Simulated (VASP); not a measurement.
H18CO10: single point with r2SCAN+D3(BJ)

System: H18CO10.

```xyz
29
Lattice="7.3304 0.0000 0.0000 0.0000 7.3304 0.0000 0.0000 0.0000 7.3304" Properties=species:S:1:pos:R:3 pbc="T T T"
O     3.2567    5.4144    2.3026
O     7.9814    4.5898    2.0009
O     0.7568    3.0751    6.7370
O     5.6669    5.6419    0.7542
O     5.8215    7.6490    3.3120
O     4.0138    2.3866    4.1601
O     5.8606    4.2072    5.3354
O    -0.1908    1.1533    1.0531
O     0.8586    0.7331    4.6010
O     1.3473   -0.7158    6.2535
H     2.8258    6.0312    2.8971
H     2.4345    5.0926    1.8519
H     8.1813    3.6966    2.1967
H     7.0699    4.7492    1.6582
H     0.8877    3.8883    7.3745
H     0.2909    3.5463    6.0436
H     5.0318    5.7766    1.5426
H     6.1008    6.5018    0.7805
H     6.3331    7.8464    2.5086
H     5.8399    6.6730    3.3365
H     4.5143    1.8327    3.5737
H     3.7869    3.1206    3.6431
H     5.3412    3.4753    4.9914
H     5.6525    4.4260    6.2376
H    -0.0049    1.7827    0.3408
H     0.6200    0.7519    1.3375
H    -0.0013    0.2648    4.4224
H     2.3457    0.9761    5.9116
C     1.5528    0.2651    5.6520
```

```
Program             : VASP 6.6.1
Task                : single point
Functional          : r2SCAN
Dispersion          : D3(BJ)
Potentials or basis : VASP PAW PBE potentials, release 64 (O, H, C)
Cutoff              : 580 eV
k mesh              : 1 × 1 × 1
Occupations         : fermi-dirac, width 0.05 eV
Spin                : no spin polarisation
```

```yaml
Pressure: 0.3 GPa
Largest_force: 4.115 eV/Å
Dispersion_energy_per_atom: -0.013 eV
```

Forces in eV/Å, atoms in the order of the input:
```
O   -0.703 -0.354 -0.372
O   -0.074  1.945 -0.595
O    0.685  2.193  2.305
O   -0.859  0.219  2.263
O    0.213 -1.051  0.087
O    0.263 -0.997  1.578
O    1.209  0.607 -0.889
O   -1.164 -0.623  0.741
O   -0.320 -0.049 -0.227
O   -0.971 -3.492  1.949
H    0.252  0.390  0.579
H    0.724  0.101  0.001
H   -0.426 -1.593  0.425
H    0.304 -0.434  0.016
H   -0.083 -2.197 -1.278
H   -0.735 -0.074 -1.027
H    0.305 -0.821 -1.767
H    0.489  0.469 -0.729
H   -0.095  0.664 -0.319
H   -0.375  0.295  0.317
H    0.634 -1.004 -0.380
H   -0.842  2.070 -1.221
H   -0.633 -0.442  0.322
H   -0.600  0.023  0.626
H    0.425  0.631 -0.524
H    0.995 -0.167 -0.179
H    0.504  0.258  0.184
H    0.176  0.144 -0.292
C    0.701  3.289 -1.594
```

Stress tensor (GPa, compression positive):
```
-0.30  0.35 -0.23
 0.35  1.10 -1.70
-0.23 -1.70  0.24
```

Levels at points of the mesh, in eV from the Fermi level:
| k point | band 39 | band 40 | band 41 | band 42 | band 43 | band 44 |
| --- | --- | --- | --- | --- | --- | --- |
| (0.00, 0.00, 0.00) | -2.14 | -1.57 | -1.24 | 3.69 | 4.97 | 6.20 |

Wall time 2.4 min on 1 thread of Intel(R) Xeon(R) Platinum 8375C CPU @ 2.90GHz (Ice Lake), on a shared host, peak memory 0.53 GiB.

Caveat: the k points lie up to 0.86 Å⁻¹ apart, too coarse for converged energies, forces and pressures; the PAW data sets were made with another functional, which shifts forces and pressure a little.
